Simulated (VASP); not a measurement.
# SnSe2 (P-3m1) in VASP: notebook

SnSe2 is run at these levels: r2SCAN; tasks: relaxation of shape and atoms at fixed volume, relaxation of cell and atoms.

Everything below comes from runs of VASP 6.6.1. Logs are shortened: lines on timing, memory, paths and dates and some standing lists are left out, and cuts for length are marked.

## (1) The cell of the first run

The structure is trigonal, space group P-3m1 (No. 164). The conventional cell has a = 3.792 Å, b = 3.792 Å, c = 6.295 Å, α = 90.00°, β = 90.00°, γ = 120.00°. Within 3.5 Å of Sn (site symmetry -3m) lie 6 Se at 2.69 Å. Se (site symmetry 3m) has 3 Sn at 2.69 Å within 3.5 Å.

## (2) Relaxation of shape and atoms at fixed volume, r2SCAN (26.12 Å³/atom)

Contents of POSCAR:

```
SnSe2
1.0
    3.7915087364      0.0000000000      0.0000000000
   -1.8957543682      3.2835428844      0.0000000000
    0.0000000000      0.0000000000      6.2950774906
Sn Se
1 2
Direct
    0.0000000000      0.0000000000      0.0000000000
    0.3333333333      0.6666666667      0.2475053819
    0.6666666667      0.3333333333      0.7524946181
```

Contents of INCAR.step1:

```
SYSTEM = SnSe2
PREC = Accurate
ENCUT = 600
ISMEAR = 0
SIGMA = 0.02
LREAL = .FALSE.
LASPH = .TRUE.
NELM = 60
GGA = PE
ALGO = Normal
EDIFF = 1E-4
LWAVE = .TRUE.
LCHARG = .FALSE.
```

Contents of INCAR.step2:

```
SYSTEM = SnSe2
PREC = Accurate
ENCUT = 600
EDIFF = 1E-6
ISMEAR = 0
SIGMA = 0.02
LREAL = .FALSE.
LASPH = .TRUE.
NELM = 60
ALGO = Normal
ISIF = 4
LWAVE = .FALSE.
LCHARG = .FALSE.
METAGGA = R2SCAN
LMIXTAU = .TRUE.
IBRION = 2
NSW = 50
EDIFFG = -0.01
ISTART = 1
```

Contents of KPOINTS:

```
Automatic mesh
0
G
  9 9 4
  0 0 0
```

Potentials or basis: VASP PAW PBE potentials, release 64 (Sn_d, Se).

Started as:

```console
cat potpaw_PBE.64/Sn_d/POTCAR potpaw_PBE.64/Se/POTCAR > POTCAR
cp INCAR.step1 INCAR
mpirun -np 1 vasp_std > vasp.out
cp INCAR.step2 INCAR
mpirun -np 1 vasp_std > vasp.out
```

OUTCAR:

```text
SYSTEM = SnSe2
   PREC = Accurate
   ENCUT = 600
   EDIFF = 1E-6
   ISMEAR = 0
   LREAL = .FALSE.
   LASPH = .TRUE.
   NELM = 60
   ISIF = 4
   METAGGA = R2SCAN
   IBRION = 2
   NSW = 50
   EDIFFG = -0.01
   ISTART = 1

 ion  position               nearest neighbor table
   1  0.000  0.000  0.000-   2 2.69   3 2.69   3 2.69   2 2.69   3 2.69   2 2.69
   2  0.333  0.667  0.248-   1 2.69   1 2.69   1 2.69
   3  0.667  0.333  0.752-   1 2.69   1 2.69   1 2.69

  LATTYP: Found a hexagonal cell.
 ALAT       =     3.7915087364
 C/A-ratio  =     1.6603093724

  Lattice vectors:

 A1 = (   3.7915087364,   0.0000000000,   0.0000000000)
 A2 = (  -1.8957543682,   3.2835428844,   0.0000000000)
 A3 = (   0.0000000000,   0.0000000000,   6.2950774906)

Analysis of symmetry for initial positions (statically):
=====================================================================
 Subroutine PRICEL returns:
 Original cell was already a primitive cell.

 Routine SETGRP: Setting up the symmetry group for a
 hexagonal supercell.

 Subroutine GETGRP returns: Found 12 space group operations
 (whereof 12 operations were pure point group operations)
 out of a pool of 24 trial point group operations.

The static configuration has the point symmetry D_3d.

Analysis of symmetry for dynamics (positions and initial velocities):
=====================================================================
 Subroutine PRICEL returns:
 Original cell was already a primitive cell.

 Routine SETGRP: Setting up the symmetry group for a
 hexagonal supercell.

 Subroutine GETGRP returns: Found 12 space group operations
 (whereof 12 operations were pure point group operations)
 out of a pool of 24 trial point group operations.

The dynamic configuration has the point symmetry D_3d.

 Subroutine INISYM returns: Found 12 space group operations
 (whereof 12 operations are pure point group operations),
 and found     1 'primitive' translations

----------------------------------------------------------------------------------------

                                     Primitive cell

  volume of cell :      78.3711

  direct lattice vectors                    reciprocal lattice vectors
     3.791508736  0.000000000  0.000000000     0.263747249  0.152274545  0.000000000
    -1.895754368  3.283542884  0.000000000     0.000000000  0.304549091  0.000000000
[... 96 lines left out ...]
   TEBEG  =    0.0;   TEEND  =   0.0 temperature during run
   PSTRESS=    0.0 pullay stress
   NELECT =      26.0000    total number of electrons
   NUPDOWN=      -1.0000    fix difference up-down
   EMIN   =  10.00;   EMAX   =-10.00  energy-range for DOS
   EFERMI =   0.00;   METHOD = LEGACY
   ISMEAR =     0;   SIGMA  =   0.02  broadening in eV -4-tet -1-fermi 0-gaus
   EFERMI_NEDOS =   21; number of points for ismear=-14 and -15
   IALGO  =     38    algorithm
   IMIX   =      4    mixing-type and parameters
     AMIX     =   0.40;   BMIX     =  1.00
     AMIX_MAG =   1.60;   BMIX_MAG =  1.00
  volume/ion in A,a.u.               =      26.12       176.29
  Fermi-wavevector in a.u.,A,eV,Ry     =   1.133306  2.141639 17.475097  1.284383
  Thomas-Fermi vector in A             =   2.270009
   LORBIT       =      0    0 simple, 1 ext, 2 COOP (PROOUT), +10 PAW based schemes
   METAGGA = R2SCAN    functional components
   LHFCALC =     F    Hartree Fock is set to
   AEXX    =    0.0000 exact exchange contribution
   IVDW    =     0    specifies the selected vdW correction
   LEPSILON=     F    determine dielectric tensor
   LRPA    =     F    only Hartree local field effects (RPA)
 conjugate gradient relaxation of ions
 non-spin polarized calculation
 Gauss-broadening in eV      SIGMA  =   0.02
  energy-cutoff  :      600.00
  volume of cell :       78.37
 maximum number of plane-waves:      2643
   NGX = 15   NGY = 15   NGZ = 25

--------------------------------------- Ionic step        1  -------------------------------------------

 number of electron      26.0000004 magnetization

 Free energy of the ion-electron system (eV)
  ---------------------------------------------------
  ext. energy  EPLUGINS =         0.00000000
  ---------------------------------------------------
  free energy    TOTEN  =       -54.61022989 eV

  energy without entropy =      -54.61022989  energy(sigma->0) =      -54.61022989

------------------------ aborting loop because EDIFF is reached ----------------------------------------

  FORCE on cell =-STRESS in cart. coord.  units (eV):
  Direction    XX          YY          ZZ          XY          YZ          ZX
  --------------------------------------------------------------------------------------
  -------------------------------------------------------------------------------------
  Total        1.4413411      1.4413411      1.3503930     -0.0000000     -0.0000000      0.0000000
  in kB       29.4660231     29.4660231     27.6067280     -0.0000000     -0.0000000      0.0000000
  external PRESSURE =      28.8462581 kB  Pullay stress =       0.0000000 kB
[... 172 lines left out ...]
--------------------------------------- Ionic step        6  -------------------------------------------

 number of electron      25.9999997 magnetization

 Free energy of the ion-electron system (eV)
  ---------------------------------------------------
  ext. energy  EPLUGINS =         0.00000000
  ---------------------------------------------------
  free energy    TOTEN  =       -54.62335612 eV

  energy without entropy =      -54.62335612  energy(sigma->0) =      -54.62335612

 E-fermi :   3.8479     XC(G=0):  -9.9586

 val. band max:        3.7197099492   @ k =   0.1111   0.1111   0.0000
 cond. band min:       4.7214866595   @ k =   0.0000   0.4444   0.2500
 fundamental gap:      1.0017767104
 Fermi energy:         3.8479297454

 k-point     1 :       0.0000    0.0000    0.0000
  band No.  band energies     occupation
      1     -18.1691      2.00000
      2     -18.1691      2.00000
      3     -18.1124      2.00000
      4     -18.1045      2.00000
      5     -18.1045      2.00000
      6     -10.5830      2.00000
[... 457 lines left out ...]
      4     -18.1001      2.00000
      5     -18.0874      2.00000
      6      -9.6892      2.00000
[... 9 lines left out ...]
     16       9.2861      0.00000
     17      10.7034      0.00000

 [... further k-points ...]

------------------------ aborting loop because EDIFF is reached ----------------------------------------

  FORCE on cell =-STRESS in cart. coord.  units (eV):
  Direction    XX          YY          ZZ          XY          YZ          ZX
  --------------------------------------------------------------------------------------
  -------------------------------------------------------------------------------------
  Total        0.6002947      0.6002947      0.6266598     -0.0000000      0.0000000     -0.0000000
  in kB       12.2721112     12.2721112     12.8111055     -0.0000000      0.0000000     -0.0000000
  external PRESSURE =      12.4517760 kB  Pullay stress =       0.0000000 kB
[... 18 lines left out ...]
  FREE ENERGIE OF THE ION-ELECTRON SYSTEM (eV)
  ---------------------------------------------------
  free  energy   TOTEN  =       -54.6233561191 eV

  energy  without entropy=      -54.6233561191  energy(sigma->0) =      -54.62335612

 reached required accuracy - stopping structural energy minimisation
```

Run time: 11 min. Hardware: 1 thread of Intel Xeon Platinum 8488C (Sapphire Rapids), shared host; peak memory 0.26 GiB.

What came out:

- Free energy: -54.6234 eV
- Energy gained by relaxing: 4.4 meV/atom
- Ionic steps: 6
- Pressure after relaxing: 1.2 GPa
- Largest force after relaxing: 0.004 eV/Å
- Band gap on the k mesh: 1.00 eV (least direct gap 1.49 eV)

Forces in eV/Å, atoms in the order of the input:
```
Sn   0.000  0.000  0.000
Se   0.000  0.000  0.004
Se   0.000  0.000 -0.004
```

Step by step:
| step | energy change (eV) | largest force (eV/Å) | pressure (GPa) | volume (Å³) |
| --- | --- | --- | --- | --- |
| 1 | 0.0000 | 0.3071 | 2.88 | 78.37 |
| 2 | -0.0069 | 0.1507 | 2.30 | 78.37 |
| 3 | -0.0093 | 0.0675 | 1.49 | 78.37 |
| 4 | -0.0095 | 0.0181 | 1.66 | 78.37 |
| 5 | -0.0125 | 0.0060 | 1.44 | 78.37 |
| 6 | -0.0131 | 0.0041 | 1.25 | 78.37 |

Final structure:
```
Sn Se
1.0
     3.82290    0.00000    0.00000
    -1.91145    3.31073    0.00000
     0.00000    0.00000    6.19212
Sn Se
1 2
Direct
  0.00000 0.00000 0.00000
  0.33333 0.66667 0.25414
  0.66667 0.33333 0.74586
```

Caveat: the PAW data sets were made with another functional, which shifts forces and pressure a little; spin-orbit coupling is left out, which moves the levels of the heavy elements.

(Continued in part 2 of 2.)
